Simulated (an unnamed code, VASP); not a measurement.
Two plane-wave programs on GaAs

```xyz
2
Lattice="0.0000 2.7192 2.9265 2.7192 0.0000 2.9265 2.7192 2.7192 0.0000" Properties=species:S:1:pos:R:3 pbc="T T T"
Ga    0.0000    0.0000    0.0000
As    1.3596    1.3596    1.4633
```

Alike in both runs: task single point; functional PBEsol; k mesh 10 × 10 × 10; no spin polarisation.

|  | VASP | unnamed code |
| --- | --- | --- |
| version | VASP 6.6.1 | unnamed code |
| potentials or method | VASP PAW PBE potentials, release 64 (Ga_d, As) | scalar-relativistic, plane waves, PAW |
| plane-wave cutoff (eV) | 500 | 420 |
| occupations | gaussian, width 0.01 eV | fixed |
| valence electrons in the cell | 18 | 28 |

|  | VASP | unnamed code | unnamed code less VASP |
| --- | --- | --- | --- |
| gap on the k mesh at the Fermi level (eV) | 0.57 | 0.56 | -0.016 |
| least direct gap on the mesh (eV) | 0.57 | 0.56 | -0.016 |
| pressure (GPa) | 3.6 | 3.4 | -0.19 |
| traceless stress, the component that is largest in VASP (GPa) | -3.44 | -3.44 | -0.003 |

VASP's potentials were made for PBE, not for PBEsol. VASP's potentials hold 18 valence electrons a cell and the unnamed code's 28, so a difference there can come from the potentials and not from the codes.

Time and hardware:

|  | VASP | unnamed code |
| --- | --- | --- |
| wall time | not given | 3.5 s |
| run on | 1 core | 4 threads |
| processor | Intel Xeon 8259CL | AMD EPYC 7R43 (Zen 3) |
| launch command | `mpirun -np 1 vasp_std > vasp.out` | `dft run input.yaml --threads 4 --pin off --max-ram 8192MiB --backend cpu --events-out ev --progress --plain --runs-dir out` |

Each run was timed once on a host shared with other jobs, which can slow it. A time includes anything else that the run computed. The unnamed code was a development build.
